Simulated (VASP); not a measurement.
# KI (P6_3/mmc) in VASP: further runs, part 2 of 2

VASP 6.6.1. The steps go on from the part before.

### Step 4. Relaxation of cell and atoms, PBE

This run uses another cell than the first one, of 46.21 Å³/atom.

The input, INCAR:

```
SYSTEM = KI
PREC = Accurate ; ENCUT = 600
EDIFF = 1E-6 ; ISMEAR = 0
SIGMA = 0.02 ; LREAL = .False.
LASPH = .True. ; NELM = 60
ALGO = Normal ; ISIF = 3
LWAVE = .False. ; LCHARG = .False.
GGA = PE ; IBRION = 2
NSW = 65 ; EDIFFG = -0.01
```

The input, KPOINTS:

```
regular mesh
0
Gamma
  6 6 3
  0 0 0
```

The input, POSCAR:

```
KI
1.0
    5.0747965705      0.0000000000      0.0000000000
   -2.5373982853      4.3949027491      0.0000000000
    0.0000000000      0.0000000000      8.2870609512
K I
2 2
Direct
    0.0000000000      0.0000000000      0.0000000000
    0.0000000000      0.0000000000      0.5000000000
    0.3333333333      0.6666666667      0.2500000000
    0.6666666667      0.3333333333      0.7500000000
```

Potentials or basis: VASP PAW PBE potentials, release 64 (K_sv, I).

Started as:

```
$ cat potpaw_PBE.64/K_sv/POTCAR potpaw_PBE.64/I/POTCAR > POTCAR
$ mpirun -np 1 vasp_std > vasp.out
```

OUTCAR:

```text
SYSTEM = KI
   PREC = Accurate
   ENCUT = 600
   EDIFF = 1E-6
   ISMEAR = 0
   LREAL = .False.
   LASPH = .True.
   NELM = 60
   ISIF = 3
   GGA = PE
   IBRION = 2
   NSW = 65
   EDIFFG = -0.01

 ion  position               nearest neighbor table
   1  0.000  0.000  0.000-   3 3.59   4 3.59   4 3.59   3 3.59   4 3.59   3 3.59
   2  0.000  0.000  0.500-   3 3.59   4 3.59   4 3.59   3 3.59   4 3.59   3 3.59
   3  0.333  0.667  0.250-   1 3.59   2 3.59   1 3.59   2 3.59   1 3.59   2 3.59
   4  0.667  0.333  0.750-   1 3.59   2 3.59   1 3.59   2 3.59   1 3.59   2 3.59

  LATTYP: Found a hexagonal cell.
 ALAT       =     5.0747965705
 C/A-ratio  =     1.6329838716

  Lattice vectors:

 A1 = (   5.0747965705,   0.0000000000,   0.0000000000)
 A2 = (  -2.5373982853,   4.3949027491,   0.0000000000)
 A3 = (   0.0000000000,   0.0000000000,   8.2870609512)

Analysis of symmetry for initial positions (statically):
=====================================================================
 Subroutine PRICEL returns:
 Original cell was already a primitive cell.

 Routine SETGRP: Setting up the symmetry group for a
 hexagonal supercell.

 Subroutine GETGRP returns: Found 24 space group operations
[... 151 lines left out ...]

--------------------------------------- Ionic step        1  -------------------------------------------

 number of electron      32.0000001 magnetization

 Free energy of the ion-electron system (eV)
  ---------------------------------------------------
  ext. energy  EPLUGINS =         0.00000000
  ---------------------------------------------------
  free energy    TOTEN  =       -11.03271341 eV

  energy without entropy =      -11.03271341  energy(sigma->0) =      -11.03271341

------------------------ aborting loop because EDIFF is reached ----------------------------------------

  FORCE on cell =-STRESS in cart. coord.  units (eV):
  Direction    XX          YY          ZZ          XY          YZ          ZX
  --------------------------------------------------------------------------------------
  -------------------------------------------------------------------------------------
  Total       -0.1930225     -0.1930225      0.7802187      0.0000000      0.0000000      0.0000000
  in kB       -1.6732087     -1.6732087      6.7632979      0.0000000      0.0000000      0.0000000
  external PRESSURE =       1.1389601 kB  Pullay stress =       0.0000000 kB
[... 177 lines left out ...]
--------------------------------------- Ionic step        6  -------------------------------------------

 number of electron      31.9999996 magnetization

 Free energy of the ion-electron system (eV)
  ---------------------------------------------------
  ext. energy  EPLUGINS =         0.00000000
  ---------------------------------------------------
  free energy    TOTEN  =       -11.05520268 eV

  energy without entropy =      -11.05520268  energy(sigma->0) =      -11.05520268

 E-fermi :  -0.4427     XC(G=0):  -6.9649

 val. band max:       -0.6162134202   @ k =   0.0000   0.0000   0.0000
 cond. band min:       3.1552022180   @ k =   0.0000   0.0000   0.0000
 fundamental gap:      3.7714156381
 Fermi energy:        -0.4426766530

 k-point     1 :       0.0000    0.0000    0.0000
  band No.  band energies     occupation
      1     -29.3383      2.00000
      2     -29.3342      2.00000
      3     -12.9567      2.00000
      4     -12.8209      2.00000
      5     -12.8209      2.00000
      6     -12.8101      2.00000
[... 342 lines left out ...]
  FREE ENERGIE OF THE ION-ELECTRON SYSTEM (eV)
  ---------------------------------------------------
  free  energy   TOTEN  =       -11.0552026817 eV

  energy  without entropy=      -11.0552026817  energy(sigma->0) =      -11.05520268

 reached required accuracy - stopping structural energy minimisation
```

CONTCAR:

```text
KI
   1.00000000000000
     4.9739675639427805    0.0000000000011319    0.0000000000000000
    -2.4869837820194167    4.3075822679820108    0.0000000000000000
    -0.0000000000000000    0.0000000000000000    8.6862436350382186
  K               I
     2     2
Direct
     1.0000000000000000    0.0000000000000000    0.0000000000000000
     1.0000000000000000    0.0000000000000000    0.5000000000000000
     0.3333333332999970    0.6666666667000030    0.2500000000000000
     0.6666666667000030    0.3333333332999970    0.7500000000000000

  0.00000000E+00  0.00000000E+00  0.00000000E+00
  0.00000000E+00  0.00000000E+00  0.00000000E+00
  0.00000000E+00  0.00000000E+00  0.00000000E+00
  0.00000000E+00  0.00000000E+00  0.00000000E+00
```

Wall time 3.7 min (1 thread of Intel Xeon Platinum 8488C (Sapphire Rapids), shared host); peak memory 0.39 GiB.

What came out:

- Free energy: -11.0552 eV
- Relaxed volume: 46.53 Å³/atom
- Relaxed cell: a = 4.974 Å, b = 4.974 Å, c = 8.686 Å, α = 90.00°, β = 90.00°, γ = 120.00°
- Space group after relaxing (to 0.1 Å): P6_3/mmc (No. 194)
- Energy gained by relaxing: 5.6 meV/atom
- Ionic steps: 6
- Pressure after relaxing: 0.0 GPa
- Band gap on the k mesh: 3.77 eV

Step by step:
```tsv
step	energy change (eV)	largest force (eV/Å)	pressure (GPa)	volume (Å³)
1	0.0000	0.0000	0.11	184.83
2	-0.0074	0.0000	0.06	185.70
3	-0.0198	0.0000	-0.10	188.23
4	-0.0207	0.0000	-0.16	189.09
5	-0.0223	0.0000	-0.05	187.07
6	-0.0225	0.0000	0.00	186.11
```

Final structure:
```cif
data_structure
_symmetry_space_group_name_H-M 'P 1'
_symmetry_Int_Tables_number 1
_cell_length_a 4.9740
_cell_length_b 4.9740
_cell_length_c 8.6862
_cell_angle_alpha 90.000
_cell_angle_beta 90.000
_cell_angle_gamma 120.000
_cell_volume 186.11
loop_
_atom_site_label
_atom_site_type_symbol
_atom_site_fract_x
_atom_site_fract_y
_atom_site_fract_z
_atom_site_occupancy
K1 K 0.00000 0.00000 0.00000 1
K2 K 0.00000 0.00000 0.50000 1
I1 I 0.33333 0.66667 0.25000 1
I2 I 0.66667 0.33333 0.75000 1
```

Levels at points of the mesh, in eV from the valence-band top:
```csv
k point,band 12,band 13,band 14,band 15,band 16,band 17,band 18,band 19,band 20
"(0.00, 0.00, 0.00)",-0.25,-0.25,-0.17,0.00,0.00,3.77,5.48,5.73,6.70
"(0.50, 0.00, 0.00)",-0.85,-0.62,-0.54,-0.33,-0.32,5.12,5.74,5.74,6.82
```

Caveat: spin-orbit coupling is left out, which moves the levels of the heavy elements.

### Step 5. Summary

| task | cell | cutoff (eV) | gap on the mesh (eV) | pressure (GPa) |
| --- | --- | --- | --- | --- |
| single point | a = 4.966, b = 4.966, c = 8.673 Å, angles 90.0, 90.0, 120.0°, 4 atoms, atomic positions A | 520 | 3.78 | 0.0 |
| single point | a = 4.936, b = 4.936, c = 8.861 Å, angles 90.0, 90.0, 120.0°, 4 atoms, atomic positions B | 520 | 3.54 | 0.0 |
| relaxation of cell and atoms | relaxed from a = 5.075, b = 5.075, c = 8.287 Å, angles 90.0, 90.0, 120.0°, 4 atoms, atomic positions A | 600 | 3.77 | 0.0 |

Alike in all rows: level PBE; potentials or basis VASP PAW PBE potentials, release 64 (K_sv, I); no spin polarisation; k mesh 6 × 6 × 3; smearing gaussian 0.02 eV.

Caveats: spin-orbit coupling is left out, which moves the levels of the heavy elements.

Total energies depend on the potentials used, so only differences within one code and one set of settings carry meaning.
